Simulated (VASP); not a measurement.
# Cr (Im-3m) in VASP: single point with LDA

Aim: the single point of Cr with LDA.

Program: VASP 6.6.1. These are calculated values, not measurements. Logs are shortened: lines on timing, memory, paths and dates and some standing lists are left out, and cuts for length are marked.

## (1) The cell of the first run

The structure is cubic, space group Im-3m (No. 229). The conventional cell has a = 2.789 Å, b = 2.789 Å, c = 2.789 Å, α = 90.00°, β = 90.00°, γ = 90.00°. Cr (site symmetry m-3m) has 14 Cr at 2.42 to 2.79 Å within 3.2 Å.

## (2) Single point, LDA

INCAR

```
PREC = Accurate
ENCUT = 520
EDIFF = 1E-6
ISMEAR = -1
SIGMA = 0.13605693000000002
LREAL = F
LASPH = T
NELM = 60
ALGO = Normal
ISIF = 2
LWAVE = F
LCHARG = F
NBANDS = 12
```

KPOINTS

```
regular mesh
0
Gamma
  16 16 16
```

POSCAR

```
Cr
1.0
   -1.3944079655      1.3944079655      1.3944079655
    1.3944079655     -1.3944079655      1.3944079655
    1.3944079655      1.3944079655     -1.3944079655
Cr
1
Direct
    0.0000000000      0.0000000000      0.0000000000
```

Potentials or basis: VASP PAW LDA potentials, release 64 (Cr_pv).

Run with:

```sh
$ cat potpaw_LDA.64/Cr_pv/POTCAR > POTCAR
$ mpirun -np 1 vasp_std > vasp.out
```

OUTCAR:

```text
PREC = Accurate
   ENCUT = 520
   EDIFF = 1E-6
   ISMEAR = -1
   LREAL = F
   LASPH = T
   NELM = 60
   ISIF = 2

 ion  position               nearest neighbor table
   1  0.000  0.000  0.000-

  LATTYP: Found a body centered cubic cell.
 ALAT       =     2.7888159310

  Lattice vectors:

 A1 = (  -1.3944079655,   1.3944079655,   1.3944079655)
 A2 = (   1.3944079655,  -1.3944079655,   1.3944079655)
 A3 = (   1.3944079655,   1.3944079655,  -1.3944079655)

Analysis of symmetry for initial positions (statically):
=====================================================================
 Subroutine PRICEL returns:
 Original cell was already a primitive cell.

 Routine SETGRP: Setting up the symmetry group for a
 body centered cubic supercell.

 Subroutine GETGRP returns: Found 48 space group operations
 (whereof 48 operations were pure point group operations)
 out of a pool of 48 trial point group operations.

The static configuration has the point symmetry O_h .

Analysis of symmetry for dynamics (positions and initial velocities):
=====================================================================
 Subroutine PRICEL returns:
 Original cell was already a primitive cell.

 Routine SETGRP: Setting up the symmetry group for a
 body centered cubic supercell.

 Subroutine GETGRP returns: Found 48 space group operations
 (whereof 48 operations were pure point group operations)
 out of a pool of 48 trial point group operations.

The dynamic configuration has the point symmetry O_h .

 Subroutine INISYM returns: Found 48 space group operations
 (whereof 48 operations are pure point group operations),
 and found     1 'primitive' translations

----------------------------------------------------------------------------------------

                                     Primitive cell

  volume of cell :      10.8450

  direct lattice vectors                    reciprocal lattice vectors
    -1.394407965  1.394407965  1.394407965     0.000000000  0.358575117  0.358575117
     1.394407965 -1.394407965  1.394407965     0.358575117  0.000000000  0.358575117
     1.394407965  1.394407965 -1.394407965     0.358575117  0.358575117  0.000000000

  length of vectors
     2.415185443  2.415185443  2.415185443     0.507101794  0.507101794  0.507101794

  position of ions in fractional coordinates (direct lattice)
     0.000000000  0.000000000  0.000000000

  ion indices of the primitive-cell ions
   primitive index   ion index
                 1           1

----------------------------------------------------------------------------------------

 KPOINTS: regular mesh

Automatic generation of k-mesh.
 Grid dimensions read from file:
 generate k-points for:   16   16   16

 Generating k-lattice:

  Cartesian coordinates                     Fractional coordinates (reciprocal lattice)
     0.000000000  0.022410945  0.022410945     0.062500000  0.000000000  0.000000000
     0.022410945  0.000000000  0.022410945     0.000000000  0.062500000  0.000000000
     0.022410945  0.022410945  0.000000000     0.000000000  0.000000000  0.062500000

  Length of vectors
     0.031693862  0.031693862  0.031693862

  Shift w.r.t. Gamma in fractional coordinates (k-lattice)
     0.000000000  0.000000000  0.000000000

 Subroutine IBZKPT returns following result:
 ===========================================

 Found    145 irreducible k-points:

 Following reciprocal coordinates:
            Coordinates               Weight
  0.000000  0.000000  0.000000      1.000000
  0.062500  0.000000  0.000000     12.000000
  0.125000  0.000000  0.000000     12.000000
  0.187500  0.000000  0.000000     12.000000
  0.250000  0.000000  0.000000     12.000000
  0.312500  0.000000  0.000000     12.000000
[... 16 lines left out ...]
  0.187500  0.187500  0.000000     24.000000
  0.250000  0.187500  0.000000     48.000000
 [... further k-points ...]
   k-points           NKPTS =    145   k-points in BZ     NKDIM =    145   number of bands    NBANDS=     12
   number of dos      NEDOS =    301   number of ions     NIONS =      1
   total plane-waves  NPLWV =   5832
   dimension x,y,z NGX =    18 NGY =   18 NGZ =   18
   dimension x,y,z NGXF=    36 NGYF=   36 NGZF=   36
   ions per type =               1
   NGX,Y,Z   is equivalent  to a cutoff of  12.39, 12.39, 12.39 a.u.
   NGXF,Y,Z  is equivalent  to a cutoff of  24.78, 24.78, 24.78 a.u.
 SYSTEM =  unknown system
   PREC   = accura    normal or accurate (medium, high low for compatibility)
   ISTART =      0    job   : 0-new  1-cont  2-samecut
   ICHARG =      2    charge: 1-file 2-atom 10-const
   ISPIN  =      1    spin polarized calculation?
   LNONCOLLINEAR =      F non collinear calculations
   LSORBIT =      F    spin-orbit coupling
   LASPH  =      T    aspherical Exc in radial PAW
   ENCUT  =  520.0 eV  38.22 Ry    6.18 a.u.   4.49  4.49  4.49*2*pi/ulx,y,z
   NELM   =     60;   NELMIN=  2; NELMDL= -5     # of ELM steps
   EDIFF  = 0.1E-05   stopping-criterion for ELM
   LREAL  =      F    real-space projection
   EDIFFG = 0.1E-04   stopping-criterion for IOM
   NSW    =      0    number of steps for IOM
   IBRION =     -1    ionic relax: 0-MD 1-quasi-New 2-CG
   NFREE  =      0    steps in history (QN), initial steepest desc. (CG)
   ISIF   =      2    stress and relaxation
   ISYM   =      2    0-nonsym 1-usesym 2-fastsym
   POTIM  = 0.5000    time-step for ionic-motion
   TEBEG  =    0.0;   TEEND  =   0.0 temperature during run
   PSTRESS=    0.0 pullay stress
   NELECT =      12.0000    total number of electrons
   NUPDOWN=      -1.0000    fix difference up-down
   EMIN   =  10.00;   EMAX   =-10.00  energy-range for DOS
   EFERMI =   0.00;   METHOD = LEGACY
   ISMEAR =    -1;   SIGMA  =   0.14  broadening in eV -4-tet -1-fermi 0-gaus
   EFERMI_NEDOS =   21; number of points for ismear=-14 and -15
   IALGO  =     38    algorithm
   IMIX   =      4    mixing-type and parameters
     AMIX     =   0.40;   BMIX     =  1.00
     AMIX_MAG =   1.60;   BMIX_MAG =  1.00
  volume/ion in A,a.u.               =      10.84        73.19
  Fermi-wavevector in a.u.,A,eV,Ry     =   1.693267  3.199810 39.009978  2.867152
  Thomas-Fermi vector in A             =   2.774704
   LORBIT       =      0    0 simple, 1 ext, 2 COOP (PROOUT), +10 PAW based schemes
   GGA     = CA    functional components
   LHFCALC =     F    Hartree Fock is set to
   AEXX    =    0.0000 exact exchange contribution
   IVDW    =     0    specifies the selected vdW correction
   LEPSILON=     F    determine dielectric tensor
   LRPA    =     F    only Hartree local field effects (RPA)
 non-spin polarized calculation
  energy-cutoff  :      520.00
  volume of cell :       10.84
 maximum number of plane-waves:       321
 NGX is ok and might be reduce to    18
   NGX =  9   NGY =  9   NGZ =  9

 number of electron      12.0000011 magnetization

 Free energy of the ion-electron system (eV)
  ---------------------------------------------------
  ext. energy  EPLUGINS =         0.00000000
  ---------------------------------------------------
  free energy    TOTEN  =       -10.65132205 eV

  energy without entropy =      -10.60713898  energy(sigma->0) =      -10.62923052

 E-fermi :  11.7036     XC(G=0): -14.3746

 val. band max:       11.6960895122   @ k =  -0.2500   0.2500   0.1250
 cond. band min:      11.7438432914   @ k =   0.3750   0.0625   0.0625
 fundamental gap:      0.0477537793
 Fermi energy:        11.7036142935

 k-point     1 :       0.0000    0.0000    0.0000
  band No.  band energies     occupation
      1     -30.5103      2.00000
      2     -30.5103      2.00000
      3     -30.5103      2.00000
      4       3.7229      2.00000
      5      10.7258      1.99849
      6      10.7258      1.99849
      7      10.7258      1.99849
      8      12.9046      0.00029
      9      12.9046      0.00029
     10      17.1228      0.00000
     11      34.5444      0.00000
     12      34.5444      0.00000

 k-point     2 :       0.0625    0.0000    0.0000
  band No.  band energies     occupation
      1     -30.5565      2.00000
      2     -30.5242      2.00000
      3     -30.5106      2.00000
      4       3.9051      2.00000
      5      10.6523      1.99912
      6      10.7137      1.99862
      7      10.8536      1.99614
      8      12.8216      0.00054
      9      12.9096      0.00028
     10      17.1227      0.00000
     11      34.2008      0.00000
     12      34.5124      0.00000

 k-point     3 :       0.1250    0.0000    0.0000
  band No.  band energies     occupation
      1     -30.6869      2.00000
      2     -30.5635      2.00000
      3     -30.5116      2.00000
      4       4.4292      2.00000
      5      10.4479      1.99980
      6      10.6521      1.99912
      7      11.2266      1.94170
      8      12.6441      0.00199
      9      12.9278      0.00025
     10      17.1227      0.00000
     11      33.1829      0.00000
     12      34.2533      0.00000
[... 286 lines left out ...]
 k-point    23 :       0.1875    0.1875    0.0000
  band No.  band energies     occupation
      1     -31.2938      2.00000
      2     -30.7791      2.00000
      3     -30.5922      2.00000
      4       7.3064      2.00000
      5       9.5353      2.00000
      6       9.8728      2.00000
      7      12.4064      0.01136
      8      13.3050      0.00002
      9      14.1353      0.00000
     10      17.1225      0.00000
     11      28.2776      0.00000
     12      29.1178      0.00000

 k-point    24 :       0.2500    0.1875    0.0000
  band No.  band energies     occupation
      1     -31.4092      2.00000
      2     -30.8736      2.00000
      3     -30.6071      2.00000
      4       7.8036      2.00000
      5       9.2991      2.00000
      6      10.0151      1.99999
      7      12.5561      0.00379
      8      13.4075      0.00001
      9      15.2753      0.00000
     10      17.1224      0.00000
     11      26.2834      0.00000
     12      27.9131      0.00000

 [... further k-points ...]
[... 5 lines left out ...]
  --------------------------------------------------------------------------------------
  -------------------------------------------------------------------------------------
  Total        0.0133625      0.0133625      0.0133625     -0.0000000      0.0000000      0.0000000
  in kB        1.9740930      1.9740930      1.9740930     -0.0000000      0.0000000      0.0000000
  external PRESSURE =       1.9740930 kB  Pullay stress =       0.0000000 kB

 VOLUME and BASIS-vectors are now :
 -----------------------------------------------------------------------------
  energy-cutoff  :      520.00
  volume of cell :       10.84
      direct lattice vectors                 reciprocal lattice vectors
    -1.394407965  1.394407965  1.394407965     0.000000000  0.358575117  0.358575117
     1.394407965 -1.394407965  1.394407965     0.358575117  0.000000000  0.358575117
     1.394407965  1.394407965 -1.394407965     0.358575117  0.358575117  0.000000000

 POSITION                                       TOTAL-FORCE (eV/Angst)
 -----------------------------------------------------------------------------------
      0.00000      0.00000      0.00000         0.000000      0.000000      0.000000
 -----------------------------------------------------------------------------------
    total drift:                                0.000000      0.000000      0.000000

  FREE ENERGIE OF THE ION-ELECTRON SYSTEM (eV)
  ---------------------------------------------------
  free  energy   TOTEN  =       -10.6513220542 eV

  energy  without entropy=      -10.6071389809  energy(sigma->0) =      -10.62923052
```

Run time: 9.3 s. Hardware: 1 thread of Intel Xeon 6975P-C, shared host; peak memory 0.13 GiB.

What came out:

```yaml
Free_energy: -10.6513 eV
Pressure: 0.2 GPa
Band_gap_on_the_k_mesh: zero (band 6 reaches 14.43 eV, above the bottom of band 7 at 10.73 eV)
```

Caveat: the run has no spin polarisation.
